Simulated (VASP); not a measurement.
Here is a VASP 6.6.1 calculation.

Contents of POSCAR:

```
HfN
1.0
    0.0000000000      2.2590000000      2.2590000000
    2.2590000000      0.0000000000      2.2590000000
    2.2590000000      2.2590000000      0.0000000000
Hf N
1 1
Direct
    0.0000000000      0.0000000000      0.0000000000
    0.4608727987      0.5000000000      0.5000000000
```

INCAR.step1

```
SYSTEM = HfN
PREC = Accurate
ENCUT = 520
ISMEAR = 0
SIGMA = 0.15
LREAL = .FALSE.
LASPH = .TRUE.
NELM = 80
NBANDS = 14
GGA = PE
ALGO = Normal
EDIFF = 1E-4
LWAVE = .TRUE.
LCHARG = .FALSE.
```

INCAR.step2

```
SYSTEM = HfN
PREC = Accurate
ENCUT = 520
EDIFF = 1E-7
ISMEAR = 0
SIGMA = 0.15
LREAL = .FALSE.
LASPH = .TRUE.
NELM = 80
ALGO = Normal
ISIF = 2
LWAVE = .FALSE.
LCHARG = .TRUE.
METAGGA = R2SCAN
LMIXTAU = .TRUE.
LELF = .TRUE.
LVHAR = .TRUE.
NBANDS = 14
ISTART = 1
```

File KPOINTS:

```
Automatic mesh
0
G
  18 18 18
  0 0 0
```

Potentials or basis: VASP PAW PBE potentials, release 64 (Hf_pv, N).

Launch:

```sh
$ cat potpaw_PBE.64/Hf_pv/POTCAR potpaw_PBE.64/N/POTCAR > POTCAR
$ cp INCAR.step1 INCAR
$ mpirun -np 1 vasp_std > vasp.out
$ cp INCAR.step2 INCAR
$ mpirun -np 1 vasp_std > vasp.out
```

Predict the band gap on the k mesh.

zero (an odd number of electrons rules out a gap without spin polarisation).

Estimate the largest force.

1.448 eV/Å.

Predict the pressure.

0.9 GPa.

Stress tensor (GPa, compression positive):
```
-1.09  0.00  0.00
 0.00  1.87 -0.38
 0.00 -0.38  1.87
```

Caveat: the cell differs from its parent crystal (all N atoms moved +0.125 Å, as atom 2 towards its neighbour atom 2 (N) at 3.195 Å); the PAW data sets were made with another functional, which shifts forces and pressure a little; spin-orbit coupling is left out, which moves the levels of the heavy elements; an odd number of electrons without spin polarisation forces a metal; a magnetic or distorted state may lie lower.

Timing: the r2SCAN single point behind this (2 atoms in its input) took 7.1 min on one MPI rank of Intel Xeon Platinum 8488C (Sapphire Rapids). The host was shared with other jobs, which can slow a run.
